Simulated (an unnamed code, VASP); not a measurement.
This is a calculation of Co for the unnamed code.

Contents of input.yaml:

```yaml
crystal:
  lattice:
    - [2.4365880777, 0.0, 0.0]
    - [-1.2182940388, 2.1101471738, 0.0]
    - [0.0, 0.0, 3.9803419532]
  atoms:
    - { symbol: Co, position: [0.3333333333, 0.6666666667, 0.740139], spin: 2.0 }
    - { symbol: Co, position: [0.6666666667, 0.3333333333, 0.259861], spin: 2.0 }
kpoints:
  mp_grid: { grid: [12, 12, 7] }
scf:
  occupations: { method: fermi_dirac, width: 0.05 }
hamiltonian:
  xc: lda
  pseudopotentials: { kind: all_electron, lapw: { basis_error: 0.001 } }
magnetization:
  spin_polarized: true
output:
  forces: true
  stress: true
  eigenvalues: true
```

Potentials or basis: all-electron LAPW, scalar-relativistic.

The run is started by

```console
$ dft run input.yaml --threads 2 --pin off --max-ram 6144MiB --backend cpu --events-out ev --progress --plain --runs-dir out
```

Question: Set up the same calculation for VASP 6.6.1. Potentials there: VASP PAW LDA potentials, release 64 (Co).

Answer: As run (the cutoff follows the program's own potentials):

INCAR

```
SYSTEM = Co
  ALGO = Normal
  EDIFF = 1E-7
  ENCUT = 520
  ISIF = 2
  ISMEAR = -1
  ISPIN = 2
  LASPH = .True.
  LCHARG = .True.
  LELF = .True.
  LMAXMIX = 4
  LORBIT = 11
  LREAL = .False.
  LVHAR = .True.
  LWAVE = .False.
  MAGMOM = 2 2
  NBANDS = 20
  NELM = 150
  PREC = Accurate
  SIGMA = 0.05
```

Contents of KPOINTS:

```
k-points
0
Gamma
  12 12 7
  0 0 0
```

The input POSCAR:

```
Co
1.0
    2.4365880777      0.0000000000      0.0000000000
   -1.2182940388      2.1101471738      0.0000000000
    0.0000000000      0.0000000000      3.9803419532
Co
2
Direct
    0.3333333333      0.6666666667      0.7401390000
    0.6666666667      0.3333333333      0.2598610000
```

Potentials or basis: VASP PAW LDA potentials, release 64 (Co).

Launch:

```bash
$ cat potpaw_LDA.64/Co/POTCAR > POTCAR
$ mpirun -np 1 vasp_std > vasp.out
```

Both were run:

|  | VASP | unnamed code | unnamed code less VASP |
| --- | --- | --- | --- |
| gap on the k mesh at the Fermi level (eV) | none | none | - |
| pressure (GPa) | -6.0 | -5.2 | +0.74 |
| traceless stress, the component that is largest in VASP (GPa) | -1.92 | -1.96 | -0.042 |
| rms of the force components (eV/Å) | 0.361 | 0.364 | +0.0027 |
| net moment per atom (μB) | 1.49 | 1.51 | +0.017 |
| size of the moment on the site where the two differ most (μB) | 1.49 | 1.55 | +0.062 |

LDA's correlation is that of Perdew and Zunger in VASP and of Perdew and Wang (1992) in the unnamed code. Site moments also hang on the region over which each program counts them. Atom by atom the forces differ by 0.003 eV/Å (rms over components). A gap of «none» marks a metal or a gap that the smearing closes. The unnamed code ran all-electron here, and VASP with PAW potentials.

Cost of the runs:

|  | unnamed code | VASP |
| --- | --- | --- |
| wall time | 31 s | not given |
| run on | 2 threads | 1 core |
| processor | Intel Xeon Platinum 8375C (Ice Lake) | AMD EPYC 7R13 (Zen 3) |
| launch command | `dft run input.yaml --threads 2 --pin off --max-ram 6144MiB --backend cpu --events-out ev --progress --plain --runs-dir out` | `mpirun -np 1 vasp_std > vasp.out` |

Each run was timed once on a shared host, so it is rough. A time includes anything else that the run computed. The unnamed code was a development build. These times show the scale of the cost.
